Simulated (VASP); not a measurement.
# Zn12SF23 (a cell with a defect) in VASP: electric field gradients with PBE

Aim: the electric field gradients of Zn12SF23 (a cell with a defect) with PBE.

Everything below comes from runs of VASP 6.6.1. Logs are shortened: lines on timing, memory, paths and dates and some standing lists are left out, and cuts for length are marked.

## (1) The cell of the first run

The cell holds a defect, 36 atoms: a = 6.654 Å, b = 6.654 Å, c = 9.401 Å, α = 90.00°, β = 90.00°, γ = 90.00°.

## (2) Electric field gradients, PBE

INCAR

```
  PREC = Accurate
  ENCUT = 520
  EDIFF = 1E-8
  ISMEAR = -1
  SIGMA = 0.01
  LREAL = Auto
  LASPH = T
  NELM = 100
  ALGO = Normal
  ISIF = 2
  LWAVE = F
  LCHARG = F
  GGA = PE
  LEFG = T
  NELECT = 312.0
  NBANDS = 180
```

KPOINTS

```
Automatic mesh
0
Gamma
  3 3 2
```

POSCAR

```
Zn12SF23
1.0
    4.7048000000      4.7048000000      0.0000000000
   -4.7048000000      4.7048000000      0.0000000000
    0.0000000000      0.0000000000      9.4014000000
Zn S F
12 1 23
Direct
    0.0000000000      0.0000000000      0.0000000000
    0.0000000000      0.0000000000      0.3333333333
    0.0000000000      0.0000000000      0.6666666667
    0.5000000000      0.5000000000      0.0000000000
    0.5000000000      0.5000000000      0.3333333333
    0.5000000000      0.5000000000      0.6666666667
    0.5000000000      0.0000000000      0.1666666667
    0.5000000000      0.0000000000      0.5000000000
    0.5000000000      0.0000000000      0.8333333333
    0.0000000000      0.5000000000      0.1666666667
    0.0000000000      0.5000000000      0.5000000000
    0.0000000000      0.5000000000      0.8333333333
    0.3024000000      0.0000000000      0.0000000000
    0.3024000000      0.0000000000      0.3333333333
    0.3024000000      0.0000000000      0.6666666667
    0.8024000000      0.5000000000      0.0000000000
    0.8024000000      0.5000000000      0.3333333333
    0.8024000000      0.5000000000      0.6666666667
    0.5000000000      0.3024000000      0.1666666667
    0.5000000000      0.3024000000      0.5000000000
    0.5000000000      0.3024000000      0.8333333333
    0.0000000000      0.8024000000      0.1666666667
    0.0000000000      0.8024000000      0.5000000000
    0.0000000000      0.8024000000      0.8333333333
    0.6976000000      0.0000000000      0.0000000000
    0.6976000000      0.0000000000      0.3333333333
    0.6976000000      0.0000000000      0.6666666667
    0.1976000000      0.5000000000      0.0000000000
    0.1976000000      0.5000000000      0.3333333333
    0.1976000000      0.5000000000      0.6666666667
    0.5000000000      0.6976000000      0.1666666667
    0.5000000000      0.6976000000      0.5000000000
    0.5000000000      0.6976000000      0.8333333333
    0.0000000000      0.1976000000      0.1666666667
    0.0000000000      0.1976000000      0.5000000000
    0.0000000000      0.1976000000      0.8333333333
```

Potentials or basis: VASP PAW PBE potentials, release 64 (Zn, S, F).

Command:

```sh
$ cat potpaw_PBE.64/Zn/POTCAR potpaw_PBE.64/S/POTCAR potpaw_PBE.64/F/POTCAR > POTCAR
$ mpirun -np 1 vasp_std > vasp.out
```

OUTCAR:

```text
PREC = Accurate
   ENCUT = 520
   EDIFF = 1E-8
   ISMEAR = -1
   LREAL = Auto
   LASPH = T
   NELM = 100
   ISIF = 2
   GGA = PE
   NELECT = 312.0

 ion  position               nearest neighbor table
   1  0.000  0.000  0.000-  13 2.01  25 2.01  24 2.05  22 2.05  34 2.05  36 2.05
   2  0.000  0.000  0.333-  14 2.01  26 2.01  22 2.05  34 2.05  23 2.05  35 2.05
   3  0.000  0.000  0.667-  15 2.01  27 2.01  24 2.05  36 2.05  35 2.05  23 2.05
   4  0.500  0.500  0.000-  16 2.01  28 2.01  21 2.05  19 2.05  31 2.05  33 2.05
   5  0.500  0.500  0.333-  17 2.01  29 2.01  19 2.05  31 2.05  20 2.05  32 2.05
   6  0.500  0.500  0.667-  18 2.01  30 2.01  21 2.05  33 2.05  32 2.05  20 2.05
   7  0.500  0.000  0.167-  19 2.01  31 2.01  26 2.05  14 2.05  13 2.05  25 2.05
   8  0.500  0.000  0.500-  20 2.01  32 2.01  14 2.05  26 2.05  27 2.05  15 2.05
   9  0.500  0.000  0.833-  21 2.01  33 2.01  27 2.05  15 2.05  13 2.05  25 2.05
  10  0.000  0.500  0.167-  22 2.01  34 2.01  29 2.05  17 2.05  16 2.05  28 2.05
  11  0.000  0.500  0.500-  23 2.01  35 2.01  17 2.05  29 2.05  30 2.05  18 2.05
  12  0.000  0.500  0.833-  24 2.01  36 2.01  30 2.05  18 2.05  16 2.05  28 2.05
  13  0.302  0.000  0.000-   1 2.01   7 2.05   9 2.05
  14  0.302  0.000  0.333-   2 2.01   7 2.05   8 2.05
  15  0.302  0.000  0.667-   3 2.01   9 2.05   8 2.05
  16  0.802  0.500  0.000-   4 2.01  10 2.05  12 2.05
  17  0.802  0.500  0.333-   5 2.01  10 2.05  11 2.05
[... 17 lines left out ...]
  35  0.000  0.198  0.500-  11 2.01   3 2.05   2 2.05
  36  0.000  0.198  0.833-  12 2.01   3 2.05   1 2.05

  LATTYP: Found a simple tetragonal cell.
 ALAT       =     6.6535919683
 C/A-ratio  =     1.4129811454

  Lattice vectors:

 A1 = (   4.7048000000,   4.7048000000,   0.0000000000)
 A2 = (  -4.7048000000,   4.7048000000,   0.0000000000)
 A3 = (   0.0000000000,   0.0000000000,   9.4014000000)

Analysis of symmetry for initial positions (statically):
=====================================================================
 Subroutine PRICEL returns:
 Original cell was already a primitive cell.

 Routine SETGRP: Setting up the symmetry group for a
 simple tetragonal supercell.

 Subroutine GETGRP returns: Found  4 space group operations
[... 1593 lines left out ...]

  FORCE on cell =-STRESS in cart. coord.  units (eV):
  Direction    XX          YY          ZZ          XY          YZ          ZX
  --------------------------------------------------------------------------------------
  -------------------------------------------------------------------------------------
  Total       38.0783663     38.0783663     41.3539439      4.5866622      0.0000000      0.0000000
  in kB      146.5831432    146.5831432    159.1925198     17.6564131      0.0000000      0.0000000
  external PRESSURE =     150.7862687 kB  Pullay stress =       0.0000000 kB

 VOLUME and BASIS-vectors are now :
 -----------------------------------------------------------------------------
  energy-cutoff  :      520.00
  volume of cell :      416.20
      direct lattice vectors                 reciprocal lattice vectors
     4.704800000  4.704800000  0.000000000     0.106274443  0.106274443  0.000000000
    -4.704800000  4.704800000  0.000000000    -0.106274443  0.106274443  0.000000000
     0.000000000  0.000000000  9.401400000     0.000000000  0.000000000  0.106367137

 POSITION                                       TOTAL-FORCE (eV/Angst)
 -----------------------------------------------------------------------------------
      0.00000      0.00000      0.00000        -1.909434     -1.909434     -0.000000
      0.00000      0.00000      3.13380         0.151041      0.151041     -0.554009
      0.00000      0.00000      6.26760         0.151041      0.151041      0.554009
      0.00000      4.70480      0.00000        -0.163899     -0.163899     -0.000000
      0.00000      4.70480      3.13380        -0.007323     -0.007323     -0.553380
      0.00000      4.70480      6.26760        -0.007323     -0.007323      0.553380
[... 28 lines left out ...]
     -0.92967      0.92967      4.70070        -0.060175      0.004792     -0.000000
     -0.92967      0.92967      7.83450        -0.892333      0.099131     -0.984337
 -----------------------------------------------------------------------------------
    total drift:                               -0.000362     -0.000362      0.000005

  FREE ENERGIE OF THE ION-ELECTRON SYSTEM (eV)
  ---------------------------------------------------
  free  energy   TOTEN  =      -133.4389144726 eV

  energy  without entropy=     -133.4389144726  energy(sigma->0) =     -133.43891447

 Electric field gradients (V/A^2)
---------------------------------------------------------------------
 ion       V_xx      V_yy      V_zz      V_xy      V_xz      V_yz
---------------------------------------------------------------------
   1     -18.910   -18.910    37.821   -80.248     0.000     0.000
   2       5.461     5.461   -10.922   -17.148    -0.277    -0.277
   3       5.461     5.461   -10.922   -17.148     0.277     0.277
   4       6.321     6.321   -12.641   -15.782    -0.000     0.000
   5       6.921     6.921   -13.842   -14.745     0.352     0.352
   6       6.921     6.921   -13.842   -14.745    -0.352    -0.352
[... 28 lines left out ...]
  35     -12.011   -10.343    22.354   -77.200     0.000    -0.000
  36     -17.729    -3.937    21.666   -79.051   -15.505     2.641
---------------------------------------------------------------------

 Electric field gradients after diagonalization (V/A^2)
 (convention: |V_zz| > |V_xx| > |V_yy|)
----------------------------------------------------------------------
 ion       V_xx      V_yy      V_zz     asymmetry (V_yy - V_xx)/ V_zz
----------------------------------------------------------------------
   1      61.337    37.821   -99.158       0.237
   2     -11.853   -10.757    22.609       0.048
   3     -11.853   -10.757    22.609       0.048
   4     -12.641    -9.461    22.102       0.144
   5     -13.883    -7.783    21.666       0.282
   6     -13.883    -7.783    21.666       0.282
[... 28 lines left out ...]
  35      66.027    22.354   -88.381       0.494
  36      71.642    19.375   -91.017       0.574
----------------------------------------------------------------------

           NMR quadrupolar parameters

 Cq : quadrupolar parameter    Cq=e*Q*V_zz/h
 eta: asymmetry parameters     (V_yy - V_xx)/ V_zz
 Q  : nuclear electric quadrupole moment in mb (millibarn)
----------------------------------------------------------------------
 ion       Cq(MHz)       eta       Q (mb)
----------------------------------------------------------------------
   1      -0.240       0.237       1.000
   2       0.055       0.048       1.000
   3       0.055       0.048       1.000
   4       0.053       0.144       1.000
   5       0.052       0.282       1.000
   6       0.052       0.282       1.000
[... 28 lines left out ...]
  35      -0.214       0.494       1.000
  36      -0.220       0.574       1.000
----------------------------------------------------------------------
```

It took 11 min on 1 thread of Intel Xeon 6975P-C (Granite Rapids), shared host; peak memory 0.65 GiB.

What came out:

| Item | Value |
| --- | --- |
| Free energy | -133.4389 eV |
| Largest force | 2.700 eV/Å |
| Largest electric field gradient by atom | Zn -99.2, +22.6, +22.1, +21.7, -75.0, +20.6, +26.3, +22.8 (each value once); S -82.2; F -83.0, -90.6, -88.8, -86.1, -87.6, -91.0, -88.4, -79.2, -89.2, -100.3, -89.5 (each value once) V/Å² |

Forces on the atoms (eV/Å):
```
Zn  -1.909 -1.909  0.000
Zn   0.151  0.151 -0.554
Zn   0.151  0.151  0.554
Zn  -0.164 -0.164  0.000
Zn  -0.007 -0.007 -0.553
Zn  -0.007 -0.007  0.553
Zn   0.740  0.740  1.265
Zn  -0.168 -0.168  0.000
Zn   0.740  0.740 -1.265
Zn   0.074  0.074 -0.332
Zn   0.012  0.012  0.000
Zn   0.074  0.074  0.332
S   -0.493 -0.493  0.000
F   -0.109 -0.109  0.966
F   -0.109 -0.109 -0.966
F    0.045  0.045  0.000
F    0.050  0.050  0.235
F    0.050  0.050 -0.235
F   -0.449  1.064  0.691
F   -0.016  0.050  0.000
F   -0.449  1.064 -0.691
F    0.099 -0.892  0.984
F    0.005 -0.060  0.000
F    0.099 -0.892 -0.984
F    1.559  1.559  0.000
F   -0.038 -0.038  0.129
F   -0.038 -0.038 -0.129
F   -0.146 -0.146  0.000
F   -0.041 -0.041  0.227
F   -0.041 -0.041 -0.227
F    1.064 -0.449  0.691
F    0.050 -0.016  0.000
F    1.064 -0.449 -0.691
F   -0.892  0.099  0.984
F   -0.060  0.005  0.000
F   -0.892  0.099 -0.984
```

Levels at points of the mesh, in eV from the Fermi level:
| k point | band 154 | band 155 | band 156 | band 157 | band 158 | band 159 |
| --- | --- | --- | --- | --- | --- | --- |
| (0.00, 0.00, 0.00) | -1.35 | -1.20 | -0.30 | 0.48 | 3.28 | 3.31 |
| (0.00, 0.00, 0.50) | -1.35 | -1.31 | -0.30 | 1.17 | 1.76 | 3.88 |

Electric field gradients, principal values (V/Å²):
| atom | least | middle | greatest (by size) |
| --- | --- | --- | --- |
| 1 Zn | 37.821 | 61.337 | -99.158 |
| 2 Zn | -10.757 | -11.853 | 22.609 |
| 3 Zn | -10.757 | -11.853 | 22.609 |
| 4 Zn | -9.461 | -12.641 | 22.102 |
| 5 Zn | -7.783 | -13.883 | 21.666 |
| 6 Zn | -7.783 | -13.883 | 21.666 |
| 7 Zn | 20.715 | 54.248 | -74.962 |
| 8 Zn | -8.232 | -12.390 | 20.621 |
| 9 Zn | 20.715 | 54.248 | -74.962 |
| 10 Zn | -8.864 | -17.443 | 26.306 |
| 11 Zn | -10.655 | -12.169 | 22.824 |
| 12 Zn | -8.864 | -17.443 | 26.306 |
| 13 S | 38.002 | 44.217 | -82.219 |
| 14 F | 8.939 | 74.030 | -82.968 |
| 15 F | 8.939 | 74.030 | -82.968 |
| 16 F | 28.808 | 61.794 | -90.603 |
| 17 F | 25.851 | 62.924 | -88.775 |
| 18 F | 25.851 | 62.924 | -88.775 |
| 19 F | 32.396 | 53.675 | -86.071 |
| 20 F | 22.690 | 64.871 | -87.560 |
| 21 F | 32.396 | 53.675 | -86.071 |
| 22 F | 19.375 | 71.642 | -91.017 |
| 23 F | 22.354 | 66.027 | -88.381 |
| 24 F | 19.375 | 71.642 | -91.017 |
| 25 F | 34.372 | 44.822 | -79.195 |
| 26 F | 25.333 | 63.866 | -89.198 |
| 27 F | 25.333 | 63.866 | -89.198 |
| 28 F | 33.443 | 66.848 | -100.291 |
| 29 F | 25.584 | 63.898 | -89.482 |
| 30 F | 25.584 | 63.898 | -89.482 |
| 31 F | 32.396 | 53.675 | -86.071 |
| 32 F | 22.690 | 64.871 | -87.560 |
| 33 F | 32.396 | 53.675 | -86.071 |
| 34 F | 19.375 | 71.642 | -91.017 |
| 35 F | 22.354 | 66.027 | -88.381 |
| 36 F | 19.375 | 71.642 | -91.017 |

Caveat: the cell carries a net charge on a neutralising background, which shifts energy and pressure; the cell is charged against a uniform background, so pressure and absolute levels hang on convention; without QUAD_EFG the Cq values of the log hold for a quadrupole moment of 1 mb, not for the nuclei.
